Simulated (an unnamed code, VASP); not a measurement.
**Two plane-wave programs on NiGe**

```
Ni Ge
1.0
     5.31079    0.00000    0.00000
     0.00000    3.44002    0.00000
     0.00000    0.00000    5.73926
Ni Ge
4 4
Direct
  0.99299 0.75000 0.18887
  0.00701 0.25000 0.81113
  0.50701 0.25000 0.68887
  0.49299 0.75000 0.31113
  0.81164 0.75000 0.58840
  0.18836 0.25000 0.41160
  0.68836 0.25000 0.08840
  0.31164 0.75000 0.91160
```

Alike in both runs: functional PBEsol; k mesh 8 × 10 × 6; occupations gaussian, width 0.1 eV; no spin polarisation.

The unnamed code relaxed the structure, and its values are those at the end. VASP's run is a single point on that final structure, the one shown.

```csv
,VASP,unnamed code
version,VASP 6.6.1,unnamed code
potentials or method,"VASP PAW PBE potentials, release 64 (Ni, Ge_d)","scalar-relativistic, plane waves, PAW"
plane-wave cutoff (eV),520,420
valence electrons in the cell,96,128
```

The unnamed code gave:

```
gap on the k mesh at the Fermi level (eV) : none
pressure (GPa)                            : 0.0
```

Question: Estimate VASP's values.

Answer: gap on the k mesh at the Fermi level (eV): none; pressure (GPa): 0.2.

VASP's potentials were made for PBE, not for PBEsol. A gap of «none» marks a metal or a gap that the smearing closes. VASP's potentials hold 96 valence electrons a cell and the unnamed code's 128, so a difference there can come from the potentials and not from the codes.

How long it took:

- unnamed code: 6.7 min of wall time on 2 threads of an Arm Neoverse N1, started by `dft run input.yaml --threads 2 --pin off --max-ram 5120MiB --backend cpu --events-out ev --progress --plain --runs-dir out`.

Each run was timed once on a shared host, so it is rough. The unnamed code's time covers its whole relaxation, of 7 steps. The unnamed code was a development build.
